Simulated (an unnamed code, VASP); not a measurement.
**Hg: VASP beside the unnamed code**

INCAR

```
SYSTEM = Hg
ALGO     = Normal         ! electronic algorithm
EDIFF    = 1E-7           ! SCF threshold, eV
ENCUT    = 520            ! plane-wave cutoff, eV
GGA      = CA             ! functional
ISIF     = 2              ! what is computed and relaxed
ISMEAR   = -1             ! smearing method
LASPH    = .True.         ! aspherical terms in the spheres
LCHARG   = .False.        ! write CHGCAR
LREAL    = .False.        ! projectors in reciprocal space
LWAVE    = .False.        ! write WAVECAR
NBANDS   = 25             ! bands
NELM     = 80             ! most SCF steps
PREC     = Accurate       ! precision mode
SIGMA    = 0.1            ! smearing width, eV
```

KPOINTS

```
k-points
0
Gamma
  9 9 14
  0 0 0
```

The input POSCAR:

```
Hg
1.0
    5.0257442528      0.0000000000      0.0000000000
   -2.5128721264      4.3524221958      0.0000000000
    0.0000000000      0.0000000000      2.8638546392
Hg
3
Direct
    0.0000000000      0.0000000000      0.0000000000
    0.3333333333      0.6666666667      0.5000000000
    0.6666666667      0.3333333333      0.5000000000
```

Input for the unnamed code:

```yaml
crystal:
  lattice:
    - [5.0257442528, 0.0, 0.0]
    - [-2.5128721264, 4.3524221958, 0.0]
    - [0.0, 0.0, 2.8638546392]
  atoms:
    - { symbol: Hg, position: [0.0, 0.0, 0.0] }
    - { symbol: Hg, position: [0.3333333333, 0.6666666667, 0.5] }
    - { symbol: Hg, position: [0.6666666667, 0.3333333333, 0.5] }
hamiltonian:
  xc: lda
  pseudopotentials:
    kind: paw
    paw:
      Hg: "pseudopotentials/Hg.paw"
basis:
  ecutwfc: 420
  fft_grid_basis: typed
kpoints:
  mp_grid: { grid: [9, 9, 14], shift: [0, 0, 0] }
magnetization:
  spin_polarized: false
scf:
  occupations: { method: fermi_dirac, width: 0.1 }
output:
  stress: true
```

Alike in both runs: task single point; functional LDA; k mesh 9 × 9 × 14; occupations fermi-dirac, width 0.1 eV; no spin polarisation.

|  | VASP | unnamed code |
| --- | --- | --- |
| version | VASP 6.6.1 | unnamed code |
| potentials or method | VASP PAW LDA potentials, release 64 (Hg) | plane waves (420 eV) with PAW, scalar-relativistic |
| plane-wave cutoff (eV) | 520 | 420 |
| valence electrons in the cell | 36 | 60 |

VASP gave:

| Property | Result |
| --- | --- |
| pressure (GPa) | 6.4 |
| traceless stress, the component that is largest in VASP (GPa) | 0.49 |

**Question.** Estimate the unnamed code's values.

**Answer.** Pressure (GPa): 5.4; traceless stress, the component that is largest in VASP (GPa): 0.30.

The unnamed code warns that its potentials were made for another functional, while VASP's fit it. LDA's correlation is that of Perdew and Zunger in VASP and of Perdew and Wang (1992) in the unnamed code. VASP's potentials hold 36 valence electrons a cell and the unnamed code's 60, so a difference there can come from the potentials and not from the codes.

Neither program's run includes spin-orbit coupling.
